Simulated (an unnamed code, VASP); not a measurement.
**Be3V in VASP and in the unnamed code**

INCAR

```
PREC = Accurate
ENCUT = 520
EDIFF = 1E-6
ISMEAR = -1
SIGMA = 0.05
LREAL = F
LASPH = T
NELM = 150
ALGO = Normal
ISIF = 2
LWAVE = F
LCHARG = F
ISPIN = 2
MAGMOM = 0 0 0 2
LORBIT = 11
LMAXMIX = 4
GGA = PE
NBANDS = 22
```

File KPOINTS:

```
regular mesh
0
Gamma
  14 14 14
```

File POSCAR:

```
Be3V
1.0
    0.0000000000      2.6683789050      2.6683789050
    2.6683789050      0.0000000000      2.6683789050
    2.6683789050      2.6683789050      0.0000000000
Be V
3 1
Direct
    0.2500000000      0.2500000000      0.2500000000
    0.7500000000      0.7500000000      0.7500000000
    0.5000000000      0.5000000000      0.5000000000
    0.0000000000      0.0000000000      0.0000000000
```

Input for the unnamed code:

```yaml
crystal:
  lattice:
    - [0.0, 2.668378905, 2.668378905]
    - [2.668378905, 0.0, 2.668378905]
    - [2.668378905, 2.668378905, 0.0]
  atoms:
    - { symbol: Be, position: [0.25, 0.25, 0.25] }
    - { symbol: Be, position: [0.75, 0.75, 0.75] }
    - { symbol: Be, position: [0.5, 0.5, 0.5] }
    - { symbol: V, position: [0.0, 0.0, 0.0], spin: 2.0 }
basis:
  ecutwfc: 420
kpoints:
  mp_grid: { grid: [14, 14, 14] }
hamiltonian:
  xc: pbe
scf:
  occupations: { method: fermi_dirac, width: 0.05 }
output:
  forces: true
  stress: true
  eigenvalues: true
  populations: true
  eigenstates:
    nscf_kmesh: { grid: [12, 12, 12] }
    top_band: c19
    exchange_couplings: { magnetic: [{ species: V }] }
magnetization:
  spin_polarized: true
```

Alike in both runs: task single point; functional PBE; k mesh 14 × 14 × 14; occupations fermi-dirac, width 0.05 eV; collinear spin.

```csv
,VASP,unnamed code
version,VASP 6.6.1,unnamed code
potentials or method,"VASP PAW PBE potentials, release 64 (Be, V_sv)","scalar-relativistic, plane waves, PAW"
plane-wave cutoff (eV),520,420
valence electrons in the cell,19,19
```

```tsv
	VASP	unnamed code	unnamed code less VASP
gap on the k mesh at the Fermi level (eV)	none	none	-
pressure (GPa)	-0.9	0.0	+0.87
net moment per atom (μB)	0.00	0.22	+0.218
size of the moment on the site where the two differ most (μB)	0.00	0.74	+0.739
```

The net moments are unlike, so the other rows may belong to different states. Site moments also hang on the region over which each program counts them. A gap of «none» marks a metal or a gap that the smearing closes.

Run times:

|  | VASP | unnamed code |
| --- | --- | --- |
| wall time | not given | 166 s |
| run on | 1 core | 1 thread |
| processor | virtual AMD Turin | Arm Neoverse V1 |
| launch command | `mpirun -np 1 vasp_std > vasp.out` | `dft run input.yaml --threads 1 --pin off --max-ram 2560MiB --backend cpu --events-out ev --progress --plain --runs-dir out` |

Each run was timed once on a shared host, so it is rough. A time includes anything else that the run computed. The unnamed code was a development build. These times show the scale of the cost.
